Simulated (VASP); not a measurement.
Input of a VASP 6.6.1 run:

The input INCAR:

```
SYSTEM = BN
ALGO = Normal
EDIFF = 1E-6
ENCUT = 600
GGA = PS
GGA_COMPAT = .False.
ISIF = 2
ISMEAR = 0
LASPH = .True.
LCHARG = .False.
LREAL = .False.
LWAVE = .False.
NBANDS = 36
NELM = 120
PREC = Accurate
SIGMA = 0.05
```

File KPOINTS:

```
k-points
0
Gamma
  10 10 2
  0 0 0
```

The input POSCAR:

```
BN
1.0
    1.8026024952     -1.8026024952      0.0000000000
    1.8026024952      0.0000000000     -1.8026024952
    7.9614943537      6.9099762315      6.7597593569
B N
6 6
Direct
    0.2951444444      0.2760500000      0.2291333333
    0.6562555556      0.6510500000      0.0624666667
   -0.0659666667     -0.0989500000      0.3958000000
    0.2118111111      0.1510500000      0.7291333333
    0.5729222222      0.5260500000      0.5624666667
   -0.1493000000      0.7760500000      0.8958000000
    0.5937555556      0.5573000000      0.4374666667
    0.9548666667      0.9323000000      0.2708000000
    0.2326444444      0.1823000000      0.6041333333
    0.5104222222      0.4323000000      0.9374666667
   -0.1284666667     -0.1927000000      0.7708000000
    0.3159777778      0.3073000000      0.1041333333
```

Potentials or basis: VASP PAW PBE potentials, release 64 (B, N).

Launch:

```bash
$ cat potpaw_PBE.64/B/POTCAR potpaw_PBE.64/N/POTCAR > POTCAR
$ mpirun -np 1 vasp_std > vasp.out
```

Question: What does it give for the band gap on the k mesh?

Answer: 2.51 eV (least direct gap 3.49 eV).

Question: What does it give for the largest force?

Answer: 4.260 eV/Å.

Question: What does it give for the pressure?

Answer: 2.3 GPa.

Stress tensor (GPa, compression positive):
```
-18.66   1.27   2.60
  1.27  13.93  15.15
  2.60  15.15  11.57
```

Caveat: the cell differs from its parent crystal (the part above a cut slid along it); the stress differs along the axes, from -19 to 14 GPa; the PAW data sets were made with another functional, which shifts forces and pressure a little. A k mesh can miss the band edges.

Run time: the PBEsol single point behind this (12 atoms in its input) took 6.5 min on one MPI rank of virtual AMD Turin. The host was shared, so the time is rough.
